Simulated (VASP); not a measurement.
# WS2 in VASP: further runs

WS2 is run at these levels: PBE+D3(BJ); tasks: single point.

All numbers are computed with VASP 6.6.1; they aren't measurements. Logs are shortened: lines on timing, memory, paths and dates and some standing lists are left out, and cuts for length are marked.

### 1 The cell of the first run

The cell holds a slab with vacuum, 3 atoms: a = 3.223 Å, b = 3.223 Å, c = 32.291 Å, α = 90.00°, β = 90.00°, γ = 120.00°.

### 2 Single point, PBE+D3(BJ)

Input file INCAR:

```
PREC = Accurate ; ENCUT = 520
EDIFF = 1E-6 ; ISMEAR = 0
SIGMA = 0.02 ; LREAL = False
LASPH = True ; NELM = 100
ALGO = Normal ; ISIF = 2
LWAVE = False ; LCHARG = True
LDIPOL = True ; IDIPOL = 3
DIPOL = 0.5 0.5 0.500 ; GGA = PE
IVDW = 12 ; LELF = True
LVHAR = True ; LVACPOTAV = True
NBANDS = 20
```

Input file KPOINTS:

```
regular mesh
0
Gamma
  12 12 1
```

Input file POSCAR:

```
WS2
1.0
    3.2230000000      0.0000000000      0.0000000000
   -1.6115000000      2.7911998764      0.0000000000
    0.0000000000      0.0000000000     32.2910878415
S W
2 1
Direct
    0.3333333333      0.6666666667      0.4473909859
    0.3333333333      0.6666666667      0.5526212592
    0.6666666667      0.3333333333      0.5000061200
```

Potentials or basis: VASP PAW PBE potentials, release 64 (S, W_sv).

On the command line:

```sh
$ cat potpaw_PBE.64/S/POTCAR potpaw_PBE.64/W_sv/POTCAR > POTCAR
$ mpirun -np 1 vasp_std > vasp.out
```

OUTCAR:

```text
PREC = Accurate
   ENCUT = 520
   EDIFF = 1E-6
   ISMEAR = 0
   LREAL = False
   LASPH = True
   NELM = 100
   ISIF = 2
   GGA = PE
   IVDW = 12
 IVDW          = 12

 ion  position               nearest neighbor table
   1  0.333  0.667  0.447-   3 2.52   3 2.52   3 2.52
   2  0.333  0.667  0.553-   3 2.52   3 2.52   3 2.52
   3  0.667  0.333  0.500-   1 2.52   1 2.52   1 2.52   2 2.52   2 2.52   2 2.52

  LATTYP: Found a hexagonal cell.
 ALAT       =     3.2230000000
 C/A-ratio  =    10.0189537206

  Lattice vectors:

 A1 = (   3.2230000000,   0.0000000000,   0.0000000000)
 A2 = (  -1.6115000000,   2.7911998764,   0.0000000000)
 A3 = (   0.0000000000,   0.0000000000,  32.2910878415)

Analysis of symmetry for initial positions (statically):
=====================================================================
 Subroutine PRICEL returns:
 Original cell was already a primitive cell.

 Routine SETGRP: Setting up the symmetry group for a
 hexagonal supercell.

 Subroutine GETGRP returns: Found 12 space group operations
 (whereof  6 operations were pure point group operations)
 out of a pool of 24 trial point group operations.

The static configuration has the point symmetry C_3v.
 The point group associated with its full space group is D_3h.

Analysis of symmetry for dynamics (positions and initial velocities):
=====================================================================
 Subroutine PRICEL returns:
 Original cell was already a primitive cell.

 Routine SETGRP: Setting up the symmetry group for a
 hexagonal supercell.

 Subroutine GETGRP returns: Found 12 space group operations
 (whereof  6 operations were pure point group operations)
 out of a pool of 24 trial point group operations.

The dynamic configuration has the point symmetry C_3v.
 The point group associated with its full space group is D_3h.

 Subroutine INISYM returns: Found 12 space group operations
 (whereof  6 operations are pure point group operations),
 and found     1 'primitive' translations

----------------------------------------------------------------------------------------

                                     Primitive cell

  volume of cell :     290.4918

  direct lattice vectors                    reciprocal lattice vectors
     3.223000000  0.000000000  0.000000000     0.310269935  0.179134430  0.000000000
    -1.611500000  2.791199876  0.000000000     0.000000000  0.358268861  0.000000000
     0.000000000  0.000000000 32.291087842     0.000000000  0.000000000  0.030968297

  length of vectors
     3.223000000  3.223000000 32.291087842     0.358268861  0.358268861  0.030968297

  position of ions in fractional coordinates (direct lattice)
     0.333333333  0.666666667  0.447390986
     0.333333333  0.666666667  0.552621259
     0.666666667  0.333333333  0.500006120

  ion indices of the primitive-cell ions
   primitive index   ion index
                 1           1
                 2           2
                 3           3

----------------------------------------------------------------------------------------

 KPOINTS: regular mesh

Automatic generation of k-mesh.
 Grid dimensions read from file:
 generate k-points for:   12   12    1

 Generating k-lattice:

  Cartesian coordinates                     Fractional coordinates (reciprocal lattice)
     0.025855828  0.014927869  0.000000000     0.083333333 -0.000000000  0.000000000
     0.000000000  0.029855738  0.000000000     0.000000000  0.083333333  0.000000000
     0.000000000  0.000000000  0.030968297     0.000000000  0.000000000  1.000000000

  Length of vectors
     0.029855738  0.029855738  0.030968297

  Shift w.r.t. Gamma in fractional coordinates (k-lattice)
     0.000000000  0.000000000  0.000000000

 Subroutine IBZKPT returns following result:
 ===========================================

 Found     19 irreducible k-points:

 Following reciprocal coordinates:
            Coordinates               Weight
  0.000000  0.000000  0.000000      1.000000
  0.083333  0.000000  0.000000      6.000000
  0.166667  0.000000  0.000000      6.000000
  0.250000  0.000000  0.000000      6.000000
  0.333333  0.000000  0.000000      6.000000
  0.416667 -0.000000  0.000000      6.000000
[... 11 lines left out ...]
  0.333333  0.250000  0.000000     12.000000
  0.333333  0.333333  0.000000      2.000000
   k-points           NKPTS =     19   k-points in BZ     NKDIM =     19   number of bands    NBANDS=     20
   number of dos      NEDOS =    301   number of ions     NIONS =      3
   total plane-waves  NPLWV = 138240
   dimension x,y,z NGX =    24 NGY =   24 NGZ =  240
   dimension x,y,z NGXF=    48 NGYF=   48 NGZF=  480
   ions per type =               2   1
   NGX,Y,Z   is equivalent  to a cutoff of  12.38, 12.38, 12.36 a.u.
   NGXF,Y,Z  is equivalent  to a cutoff of  24.76, 24.76, 24.71 a.u.
 SYSTEM =  unknown system
   PREC   = accura    normal or accurate (medium, high low for compatibility)
   ISTART =      0    job   : 0-new  1-cont  2-samecut
   ICHARG =      2    charge: 1-file 2-atom 10-const
   ISPIN  =      1    spin polarized calculation?
   LNONCOLLINEAR =      F non collinear calculations
   LSORBIT =      F    spin-orbit coupling
   LASPH  =      T    aspherical Exc in radial PAW
   ENCUT  =  520.0 eV  38.22 Ry    6.18 a.u.   5.99  5.99 60.04*2*pi/ulx,y,z
   NELM   =    100;   NELMIN=  2; NELMDL= -5     # of ELM steps
   EDIFF  = 0.1E-05   stopping-criterion for ELM
   LREAL  =      F    real-space projection
   EDIFFG = 0.1E-04   stopping-criterion for IOM
   NSW    =      0    number of steps for IOM
   IBRION =     -1    ionic relax: 0-MD 1-quasi-New 2-CG
   NFREE  =      0    steps in history (QN), initial steepest desc. (CG)
   ISIF   =      2    stress and relaxation
   ISYM   =      2    0-nonsym 1-usesym 2-fastsym
   POTIM  = 0.5000    time-step for ionic-motion
   TEBEG  =    0.0;   TEEND  =   0.0 temperature during run
   PSTRESS=    0.0 pullay stress
   NELECT =      26.0000    total number of electrons
   NUPDOWN=      -1.0000    fix difference up-down
   EMIN   =  10.00;   EMAX   =-10.00  energy-range for DOS
   EFERMI =   0.00;   METHOD = LEGACY
   ISMEAR =     0;   SIGMA  =   0.02  broadening in eV -4-tet -1-fermi 0-gaus
   EFERMI_NEDOS =   21; number of points for ismear=-14 and -15
   IALGO  =     38    algorithm
   IMIX   =      4    mixing-type and parameters
     AMIX     =   0.40;   BMIX     =  1.00
     AMIX_MAG =   1.60;   BMIX_MAG =  1.00
  volume/ion in A,a.u.               =      96.83       653.45
  Fermi-wavevector in a.u.,A,eV,Ry     =   0.732298  1.383843  7.296269  0.536261
  Thomas-Fermi vector in A             =   1.824727
   LORBIT       =      0    0 simple, 1 ext, 2 COOP (PROOUT), +10 PAW based schemes
   GGA     = PE    functional components
   LHFCALC =     F    Hartree Fock is set to
   AEXX    =    0.0000 exact exchange contribution
   IVDW    =    12    specifies the selected vdW correction
   LEPSILON=     F    determine dielectric tensor
   LRPA    =     F    only Hartree local field effects (RPA)
 non-spin polarized calculation
 Gauss-broadening in eV      SIGMA  =   0.02
  energy-cutoff  :      520.00
  volume of cell :      290.49
 maximum number of plane-waves:      7896
 NGX is ok and might be reduce to    24

 dipolmoment           0.000000      0.000000      0.000001 electrons x Angstroem

 number of electron      26.0000004 magnetization

 dipolmoment           0.000000      0.000000     -0.000001 electrons x Angstroem

 Free energy of the ion-electron system (eV)
  ---------------------------------------------------
  ext. energy  EPLUGINS =         0.00000000
  ---------------------------------------------------
  free energy    TOTEN  =       -23.32684033 eV

  energy without entropy =      -23.32684033  energy(sigma->0) =      -23.32684033

 E-fermi :  -3.0899     XC(G=0):  -2.4435

 val. band max:       -3.2820626333   @ k =   0.3333   0.3333   0.0000
 cond. band min:      -1.7252018199   @ k =   0.1667   0.1667   0.0000
 fundamental gap:      1.5568608134
 Fermi energy:        -3.0899258663

 k-point     1 :       0.0000    0.0000    0.0000
  band No.  band energies     occupation
      1     -77.5961      2.00000
      2     -41.7510      2.00000
      3     -41.6082      2.00000
      4     -41.6082      2.00000
      5     -17.4605      2.00000
      6     -16.3093      2.00000
[... 12 lines left out ...]
     19       1.9368      0.00000
     20       2.2138      0.00000

 k-point     2 :       0.0833    0.0000    0.0000
  band No.  band energies     occupation
      1     -77.5953      2.00000
      2     -41.7479      2.00000
      3     -41.6263      2.00000
      4     -41.6125      2.00000
      5     -17.3581      2.00000
      6     -16.2590      2.00000
[... 12 lines left out ...]
     19       2.0749      0.00000
     20       2.4059      0.00000

 k-point     3 :       0.1667    0.0000    0.0000
  band No.  band energies     occupation
      1     -77.5929      2.00000
      2     -41.7396      2.00000
      3     -41.6757      2.00000
      4     -41.6243      2.00000
      5     -17.0653      2.00000
      6     -16.1157      2.00000
[... 12 lines left out ...]
     19       2.4714      0.00000
     20       2.8488      0.00000

 k-point     4 :       0.2500    0.0000    0.0000
  band No.  band energies     occupation
      1     -77.5896      2.00000
      2     -41.7425      2.00000
      3     -41.7282      2.00000
      4     -41.6403      2.00000
      5     -16.6274      2.00000
      6     -15.9033      2.00000
[... 12 lines left out ...]
     19       3.0888      0.00000
     20       3.4629      0.00000

 k-point     5 :       0.3333    0.0000    0.0000
  band No.  band energies     occupation
      1     -77.5864      2.00000
      2     -41.8085      2.00000
      3     -41.7168      2.00000
      4     -41.6563      2.00000
      5     -16.1283      2.00000
      6     -15.6671      2.00000
[... 12 lines left out ...]
     19       3.6892      0.00000
     20       3.7992      0.00000

 k-point     6 :       0.4167   -0.0000    0.0000
  band No.  band energies     occupation
      1     -77.5840      2.00000
      2     -41.8563      2.00000
      3     -41.7084      2.00000
      4     -41.6680      2.00000
      5     -15.7042      2.00000
      6     -15.4745      2.00000
[... 12 lines left out ...]
     19       3.7610      0.00000
     20       4.0846      0.00000

 k-point     7 :       0.5000    0.0000    0.0000
  band No.  band energies     occupation
      1     -77.5831      2.00000
      2     -41.8737      2.00000
      3     -41.7053      2.00000
      4     -41.6723      2.00000
      5     -15.5312      2.00000
      6     -15.3989      2.00000
[... 12 lines left out ...]
     19       3.7783      0.00000
     20       4.1049      0.00000
[... 162 lines left out ...]
 k-point    15 :       0.3333    0.1667    0.0000
  band No.  band energies     occupation
      1     -77.5831      2.00000
      2     -41.8404      2.00000
      3     -41.7066      2.00000
      4     -41.7054      2.00000
      5     -15.5577      2.00000
      6     -15.3917      2.00000
[... 12 lines left out ...]
     19       4.3720      0.00000
     20       4.9480      0.00000

 k-point    16 :       0.4167    0.1667    0.0000
  band No.  band energies     occupation
      1     -77.5823      2.00000
      2     -41.8519      2.00000
      3     -41.7139      2.00000
      4     -41.7027      2.00000
      5     -15.4060      2.00000
      6     -15.3220      2.00000
[... 12 lines left out ...]
     19       4.4878      0.00000
     20       5.4384      0.00000

 k-point    17 :       0.2500    0.2500    0.0000
  band No.  band energies     occupation
      1     -77.5831      2.00000
      2     -41.8245      2.00000
      3     -41.7228      2.00000
      4     -41.7054      2.00000
      5     -15.5663      2.00000
      6     -15.3892      2.00000
[... 12 lines left out ...]
     19       4.3253      0.00000
     20       4.9787      0.00000

 k-point    18 :       0.3333    0.2500    0.0000
  band No.  band energies     occupation
      1     -77.5819      2.00000
      2     -41.8274      2.00000
      3     -41.7500      2.00000
      4     -41.7012      2.00000
      5     -15.3334      2.00000
      6     -15.2756      2.00000
[... 12 lines left out ...]
     19       4.0321      0.00000
     20       5.5780      0.00000

 k-point    19 :       0.3333    0.3333    0.0000
  band No.  band energies     occupation
      1     -77.5815      2.00000
      2     -41.8034      2.00000
      3     -41.7851      2.00000
      4     -41.6996      2.00000
      5     -15.2494      2.00000
      6     -15.2306      2.00000
[... 12 lines left out ...]
     19       3.6240      0.00000
     20       5.8141      0.00000

------------------------ aborting loop because EDIFF is reached ----------------------------------------

 vacuum level on the upper side and lower side of the slab       (xc-potential included)        -0.141        -0.141

 Edisp (eV)   -0.86785

 E8    (eV) :    -0.3904

  FORCE on cell =-STRESS in cart. coord.  units (eV):
  Direction    XX          YY          ZZ          XY          YZ          ZX
  --------------------------------------------------------------------------------------
  -------------------------------------------------------------------------------------
  Total      -4.33070    -4.33070    -7.98863     0.00000     0.00000     0.00000
  in kB     -23.88552   -23.88552   -44.06044     0.00000     0.00000     0.00000
  external pressure =      -30.61 kB  Pullay stress =        0.00 kB

 VOLUME and BASIS-vectors are now :
 -----------------------------------------------------------------------------
  energy-cutoff  :      520.00
  volume of cell :      290.49
      direct lattice vectors                 reciprocal lattice vectors
     3.223000000  0.000000000  0.000000000     0.310269935  0.179134430  0.000000000
    -1.611500000  2.791199876  0.000000000     0.000000000  0.358268861  0.000000000
     0.000000000  0.000000000 32.291087842     0.000000000  0.000000000  0.030968297

 POSITION                                       TOTAL-FORCE (eV/Angst)
 -----------------------------------------------------------------------------------
     -0.00000      1.86080     14.44674         0.000000      0.000000      2.343306
     -0.00000      1.86080     17.84474         0.000000      0.000000     -2.343306
      1.61150      0.93040     16.14574        -0.000000     -0.000000      0.000000
 -----------------------------------------------------------------------------------
    total drift:                                0.000000     -0.000000     -0.000159

  FREE ENERGIE OF THE ION-ELECTRON SYSTEM (eV)
  ---------------------------------------------------
  free  energy   TOTEN  =       -24.1946929068 eV

  energy  without entropy=      -24.1946929068  energy(sigma->0) =      -24.19469291

 vacuum level on the upper side and lower side of the slab         2.295         2.295
```

It took 2.5 min on 1 thread of AMD EPYC 7R13 (Zen 3), shared host; peak memory 0.39 GiB.

What came out:

* Free energy: -24.1947 eV
* Largest force: 2.343 eV/Å
* Band gap on the k mesh: 1.56 eV (least direct gap 1.95 eV)
* Dispersion energy per atom: -0.289 eV
* Ionisation potential of the upper face: 5.58 eV

Forces on the atoms (eV/Å):
```
S    0.000  0.000  2.343
S    0.000  0.000 -2.343
W    0.000  0.000  0.000
```

Caveat: spin-orbit coupling is left out, which moves the levels of the heavy elements.

### 3 Single point, PBE+D3(BJ)

Input file INCAR:

```
ALGO = Normal
DIPOL = 0.5 0.5 0.500
EDIFF = 1E-6
ENCUT = 520
GGA = PE
IDIPOL = 3
ISIF = 2
ISMEAR = 0
IVDW = 12
LASPH = True
LCHARG = False
LDIPOL = True
LREAL = False
LWAVE = False
NBANDS = 20
NELM = 80
PREC = Accurate
SIGMA = 0.02
```

Input file KPOINTS:

```
k-points
0
Gamma
  12 12 1
```

Input file POSCAR:

```
WS2
1.0
    3.2230000000      0.0000000000      0.0000000000
   -1.6115000000      2.7911998764      0.0000000000
    0.0000000000      0.0000000000     32.2910878415
S W
2 1
Direct
    0.3333333333      0.6666666667      0.4537394868
    0.3333333333      0.6666666667      0.5462727583
    0.6666666667      0.3333333333      0.5000061203
```

Potentials or basis: VASP PAW PBE potentials, release 64 (S, W_sv).

On the command line:

```sh
$ cat potpaw_PBE.64/S/POTCAR potpaw_PBE.64/W_sv/POTCAR > POTCAR
$ mpirun -np 1 vasp_std > vasp.out
```

It took 2.3 min on 1 thread of AMD EPYC 7R13 (Zen 3), shared host; peak memory 0.39 GiB.

It converged, with:

```
Free energy                : -24.4830 eV
Largest force              : 1.270 eV/Å
Band gap on the k mesh     : 1.09 eV (least direct gap 1.52 eV)
Dispersion energy per atom : -0.302 eV
```

Forces in eV/Å, atoms in the order of the input:
```
S    0.000  0.000 -1.270
S    0.000  0.000  1.270
W    0.000  0.000  0.000
```

Levels at points of the mesh, in eV from the valence-band top:
```
           k point  band 9  band 10  band 11  band 12  band 13  band 14  band 15  band 16  band 17  band 18
(0.00, 0.00, 0.00)   -3.64    -2.31    -2.31    -2.11     0.00     2.48     2.48     2.87     2.87     4.55
(0.50, 0.00, 0.00)   -4.83    -4.03    -2.18    -1.92    -1.22     2.28     2.78     3.85     4.63     4.82
```

Caveat: spin-orbit coupling is left out, which moves the levels of the heavy elements.
